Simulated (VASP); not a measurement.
Write the native input for VASP 6.6.1 that does the following.

```
Task                   : single point
Functional             : PBE
Potentials or basis    : VASP PAW PBE potentials, release 64 (Mg, W_sv)
Cutoff                 : 520 eV
k mesh                 : 7 × 6 × 7
Occupations            : fermi-dirac, width 0.05 eV
Spin                   : no spin polarisation
Dipole correction      : no
Further INCAR settings : ALGO = Normal; EDIFF = 1e-06; NBANDS = 24
```

The structure of MgW lies in POSCAR:

```
MgW
1.0
    4.6800000000      0.0000000000      0.0000000000
    0.0000000000      5.6600000000      0.0000000000
   -0.0283400000      0.0000000000      4.9199200000
Mg W
2 2
Direct
    0.5000000000      0.2035474037      0.7500000000
    0.5000000000      0.7964525963      0.2500000000
    0.0000000000      0.9222236520      0.7500000000
    0.0000000000      0.0777763480      0.2500000000
```

These files were run (other wordings do the same):

INCAR

```
SYSTEM = MgW
ALGO = Normal
EDIFF = 1E-6
ENCUT = 520
GGA = PE
ISIF = 2
ISMEAR = -1
LASPH = .TRUE.
LCHARG = .FALSE.
LREAL = .FALSE.
LWAVE = .FALSE.
NBANDS = 24
NELM = 100
PREC = Accurate
SIGMA = 0.05
```

KPOINTS

```
k-points
0
G
  7 6 7
  0 0 0
```

Potentials or basis: VASP PAW PBE potentials, release 64 (Mg, W_sv).

Launch:

```sh
$ cat potpaw_PBE.64/Mg/POTCAR potpaw_PBE.64/W_sv/POTCAR > POTCAR
$ mpirun -np 1 vasp_std > vasp.out
```

It gave:

The pressure is -10.0 GPa. The largest force is 0.024 eV/Å. The band gap on the k mesh is zero (bands 16 and 17 overlap by 0.40 eV).

Caveat: the stress differs along the axes, from -19 to -5 GPa; spin-orbit coupling is left out, which moves the levels of the heavy elements.

It took 3.9 min on 1 thread of Intel(R) Xeon(R) Processor (Emerald Rapids), on a shared host, peak memory 0.44 GiB.
